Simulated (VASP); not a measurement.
A run of VASP 6.6.1:

Contents of POSCAR:

```
LuSF
1.0
    1.9573123900      1.1300548400      8.2808279100
   -1.9573123900      1.1300548400      8.2808279100
    0.0000000000     -2.2601096800      8.2808279100
Lu S F
2 2 2
Direct
    0.5000000000      0.5000000000      0.5000000000
    0.0000000000      0.0000000000      0.0000000000
    0.3912187300      0.3912187300      0.3912187300
    0.6087812700      0.6087812700      0.6087812700
    0.1808862600      0.1808862600      0.1808862600
    0.8191137400      0.8191137400      0.8191137400
```

Contents of INCAR.step1:

```
ALGO = Normal ; EDIFF = 1E-4
ENCUT = 520 ; GGA = PE
GGA_COMPAT = F ; ISMEAR = -1
LASPH = T ; LCHARG = F
LREAL = F ; LSORBIT = T
LWAVE = T ; MAGMOM = 0 0 0 0 0 0 0 0 0 0 0 0 0 0 0 0 0 0
NBANDS = 92 ; NELM = 150
PREC = Accurate ; SIGMA = 0.02
```

INCAR.step2

```
ALGO = Normal ; EDIFF = 1E-7
ENCUT = 520 ; GGA_COMPAT = F
ISIF = 2 ; ISMEAR = -1
ISTART = 1 ; LASPH = T
LCHARG = T ; LMIXTAU = T
LORBIT = 11 ; LORBMOM = T
LREAL = F ; LSORBIT = T
LVHAR = T ; LWAVE = F
MAGMOM = 0 0 0 0 0 0 0 0 0 0 0 0 0 0 0 0 0 0 ; METAGGA = R2SCAN
NBANDS = 92 ; NELM = 150
PREC = Accurate ; SIGMA = 0.02
```

KPOINTS

```
k-points
0
Gamma
  2 2 2
```

Potentials or basis: VASP PAW PBE potentials, release 64 (Lu, S, F).

Command:

```sh
$ cat potpaw_PBE.64/Lu/POTCAR potpaw_PBE.64/S/POTCAR potpaw_PBE.64/F/POTCAR > POTCAR
$ cp INCAR.step1 INCAR
$ mpirun -np 1 vasp_ncl > vasp.out
$ cp INCAR.step2 INCAR
$ mpirun -np 1 vasp_ncl > vasp.out
```

Hardware: 1 thread of Intel(R) Xeon(R) Platinum 8559C (Emerald Rapids) (shared host).

Q: How long does it take, and how much memory?

A: Wall time 43 min on 1 thread of Intel(R) Xeon(R) Platinum 8559C (Emerald Rapids), on a shared host, peak memory 2 GiB. Counts: k points 4.
